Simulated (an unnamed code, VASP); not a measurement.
**One calculation of ZrIn2Te2, two programs**

File INCAR:

```
SYSTEM = ZrIn2Te2
PREC = Accurate
ENCUT = 500
EDIFF = 1E-6
ISMEAR = 0
SIGMA = 0.1
LREAL = .False.
LASPH = .True.
NELM = 200
ALGO = Normal
ISIF = 2
LWAVE = .False.
LCHARG = .True.
ISPIN = 2
MAGMOM = 1 1 0 0 0 0 0 0 0 0
LORBIT = 11
LMAXMIX = 4
GGA = PE
LELF = .True.
LVHAR = .True.
NBANDS = 65
GGA_COMPAT = .False.
```

KPOINTS

```
regular mesh
0
Gamma
  6 6 1
  0 0 0
```

The input POSCAR:

```
ZrIn2Te2
1.0
    3.7820443029      0.0000000000      0.0000000000
   -1.8910221514      3.2753464445      0.0000000000
    0.0000000000      0.0000000000     24.6194211053
Zr In Te
2 4 4
Direct
    0.0000000000      0.0000000000      0.0000000000
    0.0000000000      0.0000000000      0.5000000000
    0.6666666667      0.3333333333      0.8121254674
    0.3333333333      0.6666666667      0.1878745326
    0.3333333333      0.6666666667      0.3121254674
    0.6666666667      0.3333333333      0.6878745326
    0.6666666667      0.3333333333      0.4220582338
    0.3333333333      0.6666666667      0.5779417662
    0.3333333333      0.6666666667      0.9220582338
    0.6666666667      0.3333333333      0.0779417662
```

Input for the unnamed code:

```yaml
crystal:
  lattice:
    - [3.7820443029, 0.0, 0.0]
    - [-1.8910221514, 3.2753464445, 0.0]
    - [0.0, 0.0, 24.6194211053]
  atoms:
    - { symbol: Zr, position: [0.0, 0.0, 0.0], spin: 1.0 }
    - { symbol: Zr, position: [0.0, 0.0, 0.5], spin: 1.0 }
    - { symbol: In, position: [0.6666666667, 0.3333333333, 0.8121254674] }
    - { symbol: In, position: [0.3333333333, 0.6666666667, 0.1878745326] }
    - { symbol: In, position: [0.3333333333, 0.6666666667, 0.3121254674] }
    - { symbol: In, position: [0.6666666667, 0.3333333333, 0.6878745326] }
    - { symbol: Te, position: [0.6666666667, 0.3333333333, 0.4220582338] }
    - { symbol: Te, position: [0.3333333333, 0.6666666667, 0.5779417662] }
    - { symbol: Te, position: [0.3333333333, 0.6666666667, 0.9220582338] }
    - { symbol: Te, position: [0.6666666667, 0.3333333333, 0.0779417662] }
basis:
  ecutwfc: 420
kpoints:
  mp_grid: { grid: [6, 6, 1] }
hamiltonian:
  xc: pbe
scf:
  occupations: { method: gaussian, width: 0.1 }
  lower_state_search: "off"
output:
  forces: true
  stress: true
  eigenvalues: true
  populations: true
magnetization:
  spin_polarized: true
```

Change from the starting cell: species swapped into the CaGa2P2 type (P6_3/mmc, No. 194).

Alike in both runs: task single point; functional PBE; k mesh 6 × 6 × 1; occupations gaussian, width 0.1 eV; collinear spin.

|  | VASP | unnamed code |
| --- | --- | --- |
| version | VASP 6.6.1 | unnamed code |
| potentials or method | VASP PAW PBE potentials, release 64 (Zr_sv, In_d, Te) | scalar-relativistic, plane waves, PAW |
| plane-wave cutoff (eV) | 500 | 420 |
| valence electrons in the cell | 100 | 140 |

The unnamed code gave:

```
gap on the k mesh at the Fermi level (eV)                     : none
pressure (GPa)                                                : 0.2
traceless stress, the component that is largest in VASP (GPa) : -0.80
rms of the force components (eV/Å)                            : 0.061
net moment per atom (μB)                                      : 0.00
```

Question: Estimate VASP's values.

Answer: gap on the k mesh at the Fermi level (eV): none; pressure (GPa): 0.2; traceless stress, the component that is largest in VASP (GPa): -0.79; rms of the force components (eV/Å): 0.060; net moment per atom (μB): 0.00.

Atom by atom the forces differ by 0.003 eV/Å (rms over components). A gap of «none» marks a metal or a gap that the smearing closes. VASP's potentials hold 100 valence electrons a cell and the unnamed code's 140, so a difference there can come from the potentials and not from the codes. The unnamed code's warnings: seeded moment not kept.

Spin-orbit coupling is off throughout.

Time and hardware:

|  | unnamed code | VASP |
| --- | --- | --- |
| wall time | 51 s | not given |
| run on | 1 thread | 1 core |
| processor | Intel Xeon Platinum 8259CL (Skylake/Cascade Lake) | Intel Xeon Platinum 8375C (Ice Lake) |
| launch command | `dft run input.yaml --threads 1 --pin off --max-ram 2560MiB --backend cpu --events-out ev --progress --plain --runs-dir out` | `mpirun -np 1 vasp_std > vasp.out` |

Each time is that of a single run on a shared host, so it is rough. A run may also have computed things that aren't shown. The unnamed code was a development build.
